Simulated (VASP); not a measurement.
# Cu (Fm-3m) in VASP: single point with LDA

Aim: the single point of Cu with LDA.

Everything below comes from runs of VASP 6.6.1. Logs are shortened: lines on timing, memory, paths and dates and some standing lists are left out, and cuts for length are marked.

## 1. The cell of the first run

The structure is cubic, space group Fm-3m (No. 225). Conventional cell: a = 3.615 Å, b = 3.615 Å, c = 3.615 Å, α = 90.00°, β = 90.00°, γ = 90.00°. Cu (site symmetry m-3m) has 12 Cu at 2.56 Å within 3.4 Å.

## 2. Single point, LDA

The input, POSCAR:

```
Cu
1.0
    0.0000000000      1.8075000000      1.8075000000
    1.8075000000      0.0000000000      1.8075000000
    1.8075000000      1.8075000000      0.0000000000
Cu
1
Direct
    0.0000000000      0.0000000000      0.0000000000
```

The input, INCAR.step1:

```
ALGO     = Normal         # electronic algorithm
EDIFF    = 1E-6           # SCF threshold, eV
ENCUT    = 520            # plane-wave cutoff, eV
GGA      = CA             # functional
GGA_COMPAT= F            
ISIF     = 2              # what is computed and relaxed
ISMEAR   = -1             # smearing method
LASPH    = T              # aspherical terms in the spheres
LCHARG   = T              # write CHGCAR
LMAXMIX  = 4              # l up to which the mixer works
LORBIT   = 11             # projections on sites
LREAL    = F              # projectors in reciprocal space
LWAVE    = F              # write WAVECAR
NBANDS   = 12             # bands
NEDOS    = 2001           # points of the DOS
NELM     = 120            # most SCF steps
PREC     = Accurate       # precision mode
SIGMA    = 0.05           # smearing width, eV
```

The input, KPOINTS.step1:

```
k-points
0
Gamma
  16 16 16
```

The input, INCAR.step2:

```
ALGO     = Normal         # electronic algorithm
EDIFF    = 1E-6           # SCF threshold, eV
ENCUT    = 520            # plane-wave cutoff, eV
GGA      = CA             # functional
GGA_COMPAT= F            
ICHARG   = 11             # starting density
ISIF     = 2              # what is computed and relaxed
ISMEAR   = -5             # smearing method
LASPH    = T              # aspherical terms in the spheres
LCHARG   = F              # write CHGCAR
LMAXMIX  = 4              # l up to which the mixer works
LORBIT   = 11             # projections on sites
LREAL    = F              # projectors in reciprocal space
LWAVE    = F              # write WAVECAR
NBANDS   = 12             # bands
NEDOS    = 2001           # points of the DOS
NELM     = 120            # most SCF steps
PREC     = Accurate       # precision mode
SIGMA    = 0.05           # smearing width, eV
```

The input, KPOINTS.step2:

```
k-points
0
Gamma
  24 24 24
```

Potentials or basis: VASP PAW LDA potentials, release 64 (Cu).

Run with:

```
> cat potpaw_LDA.64/Cu/POTCAR > POTCAR
> cp INCAR.step1 INCAR
> cp KPOINTS.step1 KPOINTS
> mpirun -np 1 vasp_std > vasp.out
> cp INCAR.step2 INCAR
> cp KPOINTS.step2 KPOINTS
> mpirun -np 1 vasp_std > vasp.out
```

OUTCAR:

```text
EDIFF = 1E-6
   ENCUT = 520
   GGA = CA
   ICHARG = 11
   ISIF = 2
   ISMEAR = -5
   LASPH = T
   LORBIT = 11
   LREAL = F
   NELM = 120
   PREC = Accurate

 ion  position               nearest neighbor table
   1  0.000  0.000  0.000-

  LATTYP: Found a face centered cubic cell.
 ALAT       =     3.6150000000

  Lattice vectors:

 A1 = (   0.0000000000,   1.8075000000,   1.8075000000)
 A2 = (   1.8075000000,   0.0000000000,   1.8075000000)
 A3 = (   1.8075000000,   1.8075000000,   0.0000000000)

Analysis of symmetry for initial positions (statically):
=====================================================================
 Subroutine PRICEL returns:
 Original cell was already a primitive cell.

 Routine SETGRP: Setting up the symmetry group for a
 face centered cubic supercell.

 Subroutine GETGRP returns: Found 48 space group operations
 (whereof 48 operations were pure point group operations)
 out of a pool of 48 trial point group operations.

The static configuration has the point symmetry O_h .

Analysis of symmetry for dynamics (positions and initial velocities):
=====================================================================
 Subroutine PRICEL returns:
 Original cell was already a primitive cell.

 Routine SETGRP: Setting up the symmetry group for a
 face centered cubic supercell.

 Subroutine GETGRP returns: Found 48 space group operations
 (whereof 48 operations were pure point group operations)
 out of a pool of 48 trial point group operations.

The dynamic configuration has the point symmetry O_h .

 Subroutine INISYM returns: Found 48 space group operations
 (whereof 48 operations are pure point group operations),
 and found     1 'primitive' translations

----------------------------------------------------------------------------------------

                                     Primitive cell

  volume of cell :      11.8104

  direct lattice vectors                    reciprocal lattice vectors
     0.000000000  1.807500000  1.807500000    -0.276625173  0.276625173  0.276625173
     1.807500000  0.000000000  1.807500000     0.276625173 -0.276625173  0.276625173
     1.807500000  1.807500000  0.000000000     0.276625173  0.276625173 -0.276625173

  length of vectors
     2.556191014  2.556191014  2.556191014     0.479128854  0.479128854  0.479128854

  position of ions in fractional coordinates (direct lattice)
     0.000000000  0.000000000  0.000000000

  ion indices of the primitive-cell ions
   primitive index   ion index
                 1           1

----------------------------------------------------------------------------------------

 KPOINTS: k-points

Automatic generation of k-mesh.
 Grid dimensions read from file:
 generate k-points for:   24   24   24

 Generating k-lattice:

  Cartesian coordinates                     Fractional coordinates (reciprocal lattice)
    -0.011526049  0.011526049  0.011526049     0.041666667  0.000000000  0.000000000
     0.011526049 -0.011526049  0.011526049     0.000000000  0.041666667  0.000000000
     0.011526049  0.011526049 -0.011526049     0.000000000  0.000000000  0.041666667

  Length of vectors
     0.019963702  0.019963702  0.019963702

  Shift w.r.t. Gamma in fractional coordinates (k-lattice)
     0.000000000  0.000000000  0.000000000

 TETIRR: Found   1864 inequivalent tetrahedra from    82944

 Subroutine IBZKPT returns following result:
 ===========================================

 Found    413 irreducible k-points:

 Following reciprocal coordinates:
            Coordinates               Weight
  0.000000  0.000000  0.000000      1.000000
  0.041667  0.000000  0.000000      8.000000
  0.083333  0.000000  0.000000      8.000000
  0.125000  0.000000  0.000000      8.000000
  0.166667  0.000000  0.000000      8.000000
  0.208333  0.000000  0.000000      8.000000
[... 16 lines left out ...]
  0.416667  0.041667  0.000000     24.000000
  0.458333  0.041667  0.000000     24.000000
 [... further k-points ...]
   k-points           NKPTS =    413   k-points in BZ     NKDIM =    413   number of bands    NBANDS=     12
   number of dos      NEDOS =   2001   number of ions     NIONS =      1
   total plane-waves  NPLWV =   8000
   dimension x,y,z NGX =    20 NGY =   20 NGZ =   20
   dimension x,y,z NGXF=    40 NGYF=   40 NGZF=   40
   ions per type =               1
   NGX,Y,Z   is equivalent  to a cutoff of  13.01, 13.01, 13.01 a.u.
   NGXF,Y,Z  is equivalent  to a cutoff of  26.01, 26.01, 26.01 a.u.
 SYSTEM =  unknown system
   PREC   = accura    normal or accurate (medium, high low for compatibility)
   ISTART =      0    job   : 0-new  1-cont  2-samecut
   ICHARG =     11    charge: 1-file 2-atom 10-const
   ISPIN  =      1    spin polarized calculation?
   LNONCOLLINEAR =      F non collinear calculations
   LSORBIT =      F    spin-orbit coupling
   LASPH  =      T    aspherical Exc in radial PAW
   ENCUT  =  520.0 eV  38.22 Ry    6.18 a.u.   4.75  4.75  4.75*2*pi/ulx,y,z
   NELM   =    120;   NELMIN=  2; NELMDL=  0     # of ELM steps
   EDIFF  = 0.1E-05   stopping-criterion for ELM
   LREAL  =      F    real-space projection
   EDIFFG = 0.1E-04   stopping-criterion for IOM
   NSW    =      0    number of steps for IOM
   IBRION =     -1    ionic relax: 0-MD 1-quasi-New 2-CG
   NFREE  =      0    steps in history (QN), initial steepest desc. (CG)
   ISIF   =      2    stress and relaxation
   ISYM   =      2    0-nonsym 1-usesym 2-fastsym
   POTIM  = 0.5000    time-step for ionic-motion
   TEBEG  =    0.0;   TEEND  =   0.0 temperature during run
   PSTRESS=    0.0 pullay stress
   NELECT =      11.0000    total number of electrons
   NUPDOWN=      -1.0000    fix difference up-down
   EMIN   =  10.00;   EMAX   =-10.00  energy-range for DOS
   EFERMI =   0.00;   METHOD = LEGACY
   ISMEAR =    -5;   SIGMA  =   0.05  broadening in eV -4-tet -1-fermi 0-gaus
   EFERMI_NEDOS =   21; number of points for ismear=-14 and -15
   IALGO  =     38    algorithm
   IMIX   =      4    mixing-type and parameters
     AMIX     =   0.40;   BMIX     =  1.00
     AMIX_MAG =   1.60;   BMIX_MAG =  1.00
  volume/ion in A,a.u.               =      11.81        79.70
  Fermi-wavevector in a.u.,A,eV,Ry     =   1.598763  3.021224 34.777078  2.556043
  Thomas-Fermi vector in A             =   2.696162
   LORBIT       =     11    0 simple, 1 ext, 2 COOP (PROOUT), +10 PAW based schemes
   GGA     = CA    functional components
   LHFCALC =     F    Hartree Fock is set to
   AEXX    =    0.0000 exact exchange contribution
   IVDW    =     0    specifies the selected vdW correction
   LEPSILON=     F    determine dielectric tensor
   LRPA    =     F    only Hartree local field effects (RPA)
 non-spin polarized calculation
 Fermi weights with tetrahedron method with Bloechl corrections
  energy-cutoff  :      520.00
  volume of cell :       11.81
 maximum number of plane-waves:       332

 number of electron      11.0000001 magnetization

 Free energy of the ion-electron system (eV)
  ---------------------------------------------------
  ext. energy  EPLUGINS =         0.00000000
  ---------------------------------------------------
  free energy    TOTEN  =        -4.67379499 eV

  energy without entropy =       -4.67379499  energy(sigma->0) =       -4.67379499

 E-fermi :   7.3633     XC(G=0): -13.1021

 val. band max:        7.3400434363   @ k =   0.5000   0.1667   0.0417
 cond. band min:       7.3846646321   @ k =   0.5000   0.2500   0.0833
 fundamental gap:      0.0446211958
 Fermi energy:         7.3633391087

 k-point     1 :       0.0000    0.0000    0.0000
  band No.  band energies     occupation
      1      -2.0104      2.00000
      2       4.2675      2.00000
      3       4.2675      2.00000
      4       4.2675      2.00000
      5       5.1054      2.00000
      6       5.1054      2.00000
      7      30.0238      0.00000
      8      32.4833      0.00000
      9      32.4833      0.00000
     10      32.4833      0.00000
     11      35.0230      0.00000
     12      35.0230      0.00000

 k-point     2 :       0.0417    0.0000    0.0000
  band No.  band energies     occupation
      1      -1.9470      2.00000
      2       4.2540      2.00000
      3       4.2799      2.00000
      4       4.2799      2.00000
      5       5.1005      2.00000
      6       5.1005      2.00000
      7      29.6936      0.00000
      8      31.5142      0.00000
      9      32.2642      0.00000
     10      32.2642      0.00000
     11      35.3333      0.00000
     12      35.3333      0.00000

 k-point     3 :       0.0833    0.0000    0.0000
  band No.  band energies     occupation
      1      -1.7581      2.00000
      2       4.2155      2.00000
      3       4.3141      2.00000
      4       4.3141      2.00000
      5       5.0881      2.00000
      6       5.0881      2.00000
      7      28.2235      0.00000
      8      30.8218      0.00000
      9      31.7968      0.00000
     10      31.7968      0.00000
     11      36.0624      0.00000
     12      36.0625      0.00000
[... 286 lines left out ...]
 k-point    23 :       0.4167    0.0417    0.0000
  band No.  band energies     occupation
      1       2.0288      2.00000
      2       4.2609      2.00000
      3       4.3082      2.00000
      4       4.9203      2.00000
      5       5.6116      2.00000
      6       5.7760      2.00000
      7      13.2071      0.00000
      8      28.3315      0.00000
      9      28.3837      0.00000
     10      29.4885      0.00000
     11      33.1464      0.00000
     12      33.9730      0.00000

 k-point    24 :       0.4583    0.0417    0.0000
  band No.  band energies     occupation
      1       2.1920      2.00000
      2       4.2320      2.00000
      3       4.2782      2.00000
      4       5.2800      2.00000
      5       5.6620      2.00000
      6       6.2115      2.00000
      7      11.8932      0.00000
      8      28.1961      0.00000
      9      28.4673      0.00000
     10      29.0661      0.00000
     11      33.1204      0.00000
     12      33.4329      0.00000

 [... further k-points ...]

------------------------ aborting loop because EDIFF is reached ----------------------------------------

  FORCE on cell =-STRESS in cart. coord.  units (eV):
  Direction    XX          YY          ZZ          XY          YZ          ZX
  --------------------------------------------------------------------------------------
  -------------------------------------------------------------------------------------
  Total       -1.0107835     -1.0107835     -1.0107835      0.0000000     -0.0000000     -0.0000000
  in kB     -137.1209552   -137.1209552   -137.1209552      0.0000000     -0.0000000     -0.0000000
  external PRESSURE =    -137.1209552 kB  Pullay stress =       0.0000000 kB

 VOLUME and BASIS-vectors are now :
 -----------------------------------------------------------------------------
  energy-cutoff  :      520.00
  volume of cell :       11.81
      direct lattice vectors                 reciprocal lattice vectors
     0.000000000  1.807500000  1.807500000    -0.276625173  0.276625173  0.276625173
     1.807500000  0.000000000  1.807500000     0.276625173 -0.276625173  0.276625173
     1.807500000  1.807500000  0.000000000     0.276625173  0.276625173 -0.276625173

 POSITION                                       TOTAL-FORCE (eV/Angst)
 -----------------------------------------------------------------------------------
      0.00000      0.00000      0.00000         0.000000     -0.000000     -0.000000
 -----------------------------------------------------------------------------------
    total drift:                                0.000000      0.000000      0.000000

  FREE ENERGIE OF THE ION-ELECTRON SYSTEM (eV)
  ---------------------------------------------------
  free  energy   TOTEN  =        -4.6737949855 eV

  energy  without entropy=       -4.6737949855  energy(sigma->0) =       -4.67379499

 total charge

# of ion       s       p       d       tot
------------------------------------------
    1        0.452   0.383   9.177  10.012
```

It took 33 s on 1 thread of Intel Xeon 8481C, shared host; peak memory 0.17 GiB.

What came out:

* Valence electrons inside the program's atomic spheres: Cu 10.01
